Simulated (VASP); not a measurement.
# Si2Sn (Imma) in VASP: single point with PBE

Aim: the single point of Si2Sn with PBE.

Everything below comes from runs of VASP 6.6.1. Logs are shortened: lines on timing, memory, paths and dates and some standing lists are left out, and cuts for length are marked.

**1. The cell of the first run**

The structure is orthorhombic, space group Imma (No. 74). Conventional cell: a = 4.017 Å, b = 12.530 Å, c = 5.880 Å, α = 90.00°, β = 90.00°, γ = 90.00°. Si (site symmetry m) has 3 Si at 2.37 to 2.40 Å and 1 Sn at 2.62 Å within 3.1 Å. Within 3.5 Å of Sn (site symmetry mm2) lie 2 Si at 2.62 Å and 2 Sn at 2.81 Å.

**2. Single point, PBE**

INCAR

```
ALGO = Normal
EDIFF = 1E-6
ENCUT = 500
GGA = PE
GGA_COMPAT = F
ISIF = 2
ISMEAR = 0
LASPH = T
LCHARG = T
LELF = T
LREAL = F
LVHAR = T
LWAVE = F
NBANDS = 31
NELM = 120
PREC = Accurate
SIGMA = 0.2
```

KPOINTS

```
k-points
0
Gamma
  5 5 5
```

POSCAR

```
Si2Sn
1.0
   -2.0083203685      6.2651613311      2.9399584453
    2.0083203685     -6.2651613311      2.9399584453
    2.0083203685      6.2651613311     -2.9399584453
Si Sn
4 2
Direct
    0.7933474873      0.3620010082      0.4313464791
    0.2066525127      0.6379989918      0.5686535209
    0.4306545291      0.3620010082      0.0686535209
    0.5693454709      0.6379989918      0.9313464791
    0.1669816447      0.4169816447      0.7500000000
    0.8330183553      0.5830183553      0.2500000000
```

Potentials or basis: VASP PAW PBE potentials, release 64 (Si, Sn_d).

Command:

```sh
$ cat potpaw_PBE.64/Si/POTCAR potpaw_PBE.64/Sn_d/POTCAR > POTCAR
$ mpirun -np 1 vasp_std > vasp.out
```

OUTCAR:

```text
EDIFF = 1E-6
   ENCUT = 500
   GGA = PE
   ISIF = 2
   ISMEAR = 0
   LASPH = T
   LREAL = F
   NELM = 120
   PREC = Accurate

 ion  position               nearest neighbor table
   1  0.793  0.362  0.431-   2 2.37   4 2.40   4 2.40   6 2.62
   2  0.207  0.638  0.569-   1 2.37   3 2.40   3 2.40   5 2.62
   3  0.431  0.362  0.069-   4 2.37   2 2.40   2 2.40   6 2.62
   4  0.569  0.638  0.931-   3 2.37   1 2.40   1 2.40   5 2.62
   5  0.167  0.417  0.750-   4 2.62   2 2.62   6 2.81   6 2.81
   6  0.833  0.583  0.250-   3 2.62   1 2.62   5 2.81   5 2.81

  LATTYP: Found a body centered orthorhombic cell.
 ALAT       =     4.0166407370
 B/A-ratio  =     1.4638891740
 C/A-ratio  =     3.1196025442

  Lattice vectors:

 A1 = (   2.0083203685,  -6.2651613311,  -2.9399584453)
 A2 = (  -2.0083203685,  -6.2651613311,   2.9399584453)
 A3 = (  -2.0083203685,   6.2651613311,  -2.9399584453)

Analysis of symmetry for initial positions (statically):
=====================================================================
 Subroutine PRICEL returns:
 Original cell was already a primitive cell.

 Routine SETGRP: Setting up the symmetry group for a
 body centered orthorhombic supercell.

 Subroutine GETGRP returns: Found  8 space group operations
 (whereof  4 operations were pure point group operations)
 out of a pool of  8 trial point group operations.

The static configuration has the point symmetry C_2h.
 The point group associated with its full space group is D_2h.

Analysis of symmetry for dynamics (positions and initial velocities):
=====================================================================
 Subroutine PRICEL returns:
 Original cell was already a primitive cell.

 Routine SETGRP: Setting up the symmetry group for a
 body centered orthorhombic supercell.

 Subroutine GETGRP returns: Found  8 space group operations
 (whereof  4 operations were pure point group operations)
 out of a pool of  8 trial point group operations.

The dynamic configuration has the point symmetry C_2h.
 The point group associated with its full space group is D_2h.

 Subroutine INISYM returns: Found  8 space group operations
 (whereof  4 operations are pure point group operations),
 and found     1 'primitive' translations

----------------------------------------------------------------------------------------

                                     Primitive cell

  volume of cell :     147.9675

  direct lattice vectors                    reciprocal lattice vectors
    -2.008320369  6.265161331  2.939958445     0.000000000  0.079806405  0.170070431
     2.008320369 -6.265161331  2.939958445     0.248964263  0.000000000  0.170070431
     2.008320369  6.265161331 -2.939958445     0.248964263  0.079806405  0.000000000

  length of vectors
     7.206174635  7.206174635  7.206174635     0.187864349  0.301508135  0.261442664

  position of ions in fractional coordinates (direct lattice)
     0.793347487  0.362001008  0.431346479
     0.206652513  0.637998992  0.568653521
     0.430654529  0.362001008  0.068653521
     0.569345471  0.637998992  0.931346479
     0.166981645  0.416981645  0.750000000
     0.833018355  0.583018355  0.250000000

  ion indices of the primitive-cell ions
   primitive index   ion index
                 1           1
                 2           2
                 3           3
                 4           4
                 5           5
                 6           6

----------------------------------------------------------------------------------------

 KPOINTS: k-points

Automatic generation of k-mesh.
 Grid dimensions read from file:
 generate k-points for:    5    5    5

 Generating k-lattice:

  Cartesian coordinates                     Fractional coordinates (reciprocal lattice)
     0.000000000  0.015961281  0.034014086     0.200000000 -0.000000000  0.000000000
     0.049792853  0.000000000  0.034014086     0.000000000  0.200000000  0.000000000
     0.049792853  0.015961281  0.000000000     0.000000000 -0.000000000  0.200000000

  Length of vectors
     0.037572870  0.060301627  0.052288533

  Shift w.r.t. Gamma in fractional coordinates (k-lattice)
     0.000000000  0.000000000  0.000000000

 Subroutine IBZKPT returns following result:
 ===========================================

 Found     27 irreducible k-points:

 Following reciprocal coordinates:
            Coordinates               Weight
  0.000000  0.000000  0.000000      1.000000
  0.200000  0.000000 -0.000000      4.000000
  0.400000  0.000000 -0.000000      4.000000
  0.000000  0.200000 -0.000000      4.000000
  0.200000  0.200000 -0.000000      8.000000
  0.400000  0.200000  0.000000      8.000000
[... 16 lines left out ...]
 -0.400000 -0.200000  0.200000      4.000000
 -0.200000 -0.200000  0.200000      2.000000
 [... further k-points ...]
   k-points           NKPTS =     27   k-points in BZ     NKDIM =     27   number of bands    NBANDS=     31
   number of dos      NEDOS =    301   number of ions     NIONS =      6
   total plane-waves  NPLWV = 157464
   dimension x,y,z NGX =    54 NGY =   54 NGZ =   54
   dimension x,y,z NGXF=   108 NGYF=  108 NGZF=  108
   ions per type =               4   2
   NGX,Y,Z   is equivalent  to a cutoff of  12.46, 12.46, 12.46 a.u.
   NGXF,Y,Z  is equivalent  to a cutoff of  24.92, 24.92, 24.92 a.u.
 SYSTEM =  unknown system
   PREC   = accura    normal or accurate (medium, high low for compatibility)
   ISTART =      0    job   : 0-new  1-cont  2-samecut
   ICHARG =      2    charge: 1-file 2-atom 10-const
   ISPIN  =      1    spin polarized calculation?
   LNONCOLLINEAR =      F non collinear calculations
   LSORBIT =      F    spin-orbit coupling
   LASPH  =      T    aspherical Exc in radial PAW
   ENCUT  =  500.0 eV  36.75 Ry    6.06 a.u.  13.14 13.14 13.14*2*pi/ulx,y,z
   NELM   =    120;   NELMIN=  2; NELMDL= -5     # of ELM steps
   EDIFF  = 0.1E-05   stopping-criterion for ELM
   LREAL  =      F    real-space projection
   EDIFFG = 0.1E-04   stopping-criterion for IOM
   NSW    =      0    number of steps for IOM
   IBRION =     -1    ionic relax: 0-MD 1-quasi-New 2-CG
   NFREE  =      0    steps in history (QN), initial steepest desc. (CG)
   ISIF   =      2    stress and relaxation
   ISYM   =      2    0-nonsym 1-usesym 2-fastsym
   POTIM  = 0.5000    time-step for ionic-motion
   TEBEG  =    0.0;   TEEND  =   0.0 temperature during run
   PSTRESS=    0.0 pullay stress
   NELECT =      44.0000    total number of electrons
   NUPDOWN=      -1.0000    fix difference up-down
   EMIN   =  10.00;   EMAX   =-10.00  energy-range for DOS
   EFERMI =   0.00;   METHOD = LEGACY
   ISMEAR =     0;   SIGMA  =   0.20  broadening in eV -4-tet -1-fermi 0-gaus
   EFERMI_NEDOS =   21; number of points for ismear=-14 and -15
   IALGO  =     38    algorithm
   IMIX   =      4    mixing-type and parameters
     AMIX     =   0.40;   BMIX     =  1.00
     AMIX_MAG =   1.60;   BMIX_MAG =  1.00
  volume/ion in A,a.u.               =      24.66       166.42
  Fermi-wavevector in a.u.,A,eV,Ry     =   1.092707  2.064916 16.245462  1.194008
  Thomas-Fermi vector in A             =   2.228977
   LORBIT       =      0    0 simple, 1 ext, 2 COOP (PROOUT), +10 PAW based schemes
   GGA     = PE    functional components
   LHFCALC =     F    Hartree Fock is set to
   AEXX    =    0.0000 exact exchange contribution
   IVDW    =     0    specifies the selected vdW correction
   LEPSILON=     F    determine dielectric tensor
   LRPA    =     F    only Hartree local field effects (RPA)
 non-spin polarized calculation
 Gauss-broadening in eV      SIGMA  =   0.20
  energy-cutoff  :      500.00
  volume of cell :      147.97
 maximum number of plane-waves:      3772
 NGX is ok and might be reduce to    54

 number of electron      43.9999998 magnetization

 Free energy of the ion-electron system (eV)
  ---------------------------------------------------
  ext. energy  EPLUGINS =         0.00000000
  ---------------------------------------------------
  free energy    TOTEN  =       -28.61759760 eV

  energy without entropy =      -28.58752190  energy(sigma->0) =      -28.60255975

 E-fermi :   6.3489     XC(G=0):  -9.2605

 val. band max:        6.3008946158   @ k =  -0.4000  -0.2000   0.2000
 cond. band min:       6.3800310587   @ k =   0.0000   0.4000   0.0000
 fundamental gap:      0.0791364429
 Fermi energy:         6.3489403060

 k-point     1 :       0.0000    0.0000    0.0000
  band No.  band energies     occupation
      1     -15.6915      2.00000
      2     -15.5470      2.00000
      3     -15.5157      2.00000
      4     -15.4575      2.00000
      5     -15.4464      2.00000
      6     -15.3462      2.00000
[... 23 lines left out ...]
     30      10.9277      0.00000
     31      11.7349      0.00000

 k-point     2 :       0.2000    0.0000   -0.0000
  band No.  band energies     occupation
      1     -15.6903      2.00000
      2     -15.5471      2.00000
      3     -15.5150      2.00000
      4     -15.4561      2.00000
      5     -15.4462      2.00000
      6     -15.3477      2.00000
[... 23 lines left out ...]
     30      10.2601      0.00000
     31      10.4985      0.00000

 k-point     3 :       0.4000    0.0000   -0.0000
  band No.  band energies     occupation
      1     -15.6883      2.00000
      2     -15.5474      2.00000
      3     -15.5139      2.00000
      4     -15.4539      2.00000
      5     -15.4459      2.00000
      6     -15.3502      2.00000
[... 23 lines left out ...]
     30      10.0743      0.00000
     31      10.1576      0.00000

 k-point     4 :       0.0000    0.2000   -0.0000
  band No.  band energies     occupation
      1     -15.6657      2.00000
      2     -15.5174      2.00000
      3     -15.5148      2.00000
      4     -15.4604      2.00000
      5     -15.4552      2.00000
      6     -15.3402      2.00000
[... 635 lines left out ...]
     30       9.7858      0.00000
     31      10.7804      0.00000

 k-point    23 :      -0.4000   -0.2000    0.2000
  band No.  band energies     occupation
      1     -15.6883      2.00000
      2     -15.5474      2.00000
      3     -15.5138      2.00000
      4     -15.4539      2.00000
      5     -15.4459      2.00000
      6     -15.3502      2.00000
[... 23 lines left out ...]
     30      10.0991      0.00000
     31      11.5106      0.00000

 k-point    24 :      -0.2000   -0.2000    0.2000
  band No.  band energies     occupation
      1     -15.6883      2.00000
      2     -15.5474      2.00000
      3     -15.5140      2.00000
      4     -15.4539      2.00000
      5     -15.4459      2.00000
      6     -15.3502      2.00000
[... 23 lines left out ...]
     30      10.1156      0.00000
     31      10.2922      0.00000

 [... further k-points ...]

------------------------ aborting loop because EDIFF is reached ----------------------------------------

  FORCE on cell =-STRESS in cart. coord.  units (eV):
  Direction    XX          YY          ZZ          XY          YZ          ZX
  --------------------------------------------------------------------------------------
  -------------------------------------------------------------------------------------
  Total        0.2016627      0.0727520      0.3447236      0.0000000     -0.0000000      0.0000000
  in kB        2.1835828      0.7877517      3.7326316      0.0000000     -0.0000000      0.0000000
  external PRESSURE =       2.2346554 kB  Pullay stress =       0.0000000 kB

 VOLUME and BASIS-vectors are now :
 -----------------------------------------------------------------------------
  energy-cutoff  :      500.00
  volume of cell :      147.97
      direct lattice vectors                 reciprocal lattice vectors
    -2.008320369  6.265161331  2.939958445     0.000000000  0.079806405  0.170070431
     2.008320369 -6.265161331  2.939958445     0.248964263  0.000000000  0.170070431
     2.008320369  6.265161331 -2.939958445     0.248964263  0.079806405  0.000000000

 POSITION                                       TOTAL-FORCE (eV/Angst)
 -----------------------------------------------------------------------------------
      0.00000      5.40491      2.12854         0.000000      0.013788     -0.055840
      2.00832      0.86025      0.81142        -0.000000     -0.013788      0.055840
     -0.00000      0.86025      2.12854        -0.000000     -0.013788     -0.055840
      2.00832      5.40491      0.81142         0.000000      0.013788      0.055840
      2.00832      3.13258     -0.48814        -0.000000     -0.000000      0.063693
     -0.00000      3.13258      3.42810         0.000000      0.000000     -0.063693
 -----------------------------------------------------------------------------------
    total drift:                               -0.000000     -0.000000      0.000000

  FREE ENERGIE OF THE ION-ELECTRON SYSTEM (eV)
  ---------------------------------------------------
  free  energy   TOTEN  =       -28.6175975993 eV

  energy  without entropy=      -28.5875219028  energy(sigma->0) =      -28.60255975
```

It took 7.1 min on 1 thread of Intel Xeon 8481C, shared host; peak memory 0.43 GiB.

Results:

- Free energy: -28.6176 eV
- Pressure: 0.2 GPa
- Largest force: 0.064 eV/Å
- Band gap on the k mesh: zero (bands 22 and 23 overlap by 0.40 eV)

Forces in eV/Å, atoms in the order of the input:
```
Si   0.000  0.014 -0.056
Si   0.000 -0.014  0.056
Si   0.000 -0.014 -0.056
Si   0.000  0.014  0.056
Sn   0.000  0.000  0.064
Sn   0.000  0.000 -0.064
```

Levels at points of the mesh, in eV from the Fermi level:
```tsv
k point	band 20	band 21	band 22	band 23	band 24	band 25
(0.00, 0.00, 0.00)	-0.81	-0.61	0.25	0.32	0.60	1.25
```

Caveat: semilocal functionals underestimate gaps, and a narrow one can read as zero; spin-orbit coupling is left out, which moves the levels of the heavy elements.

The gap in the log of VASP goes by the Fermi energy; the results here count the filled bands.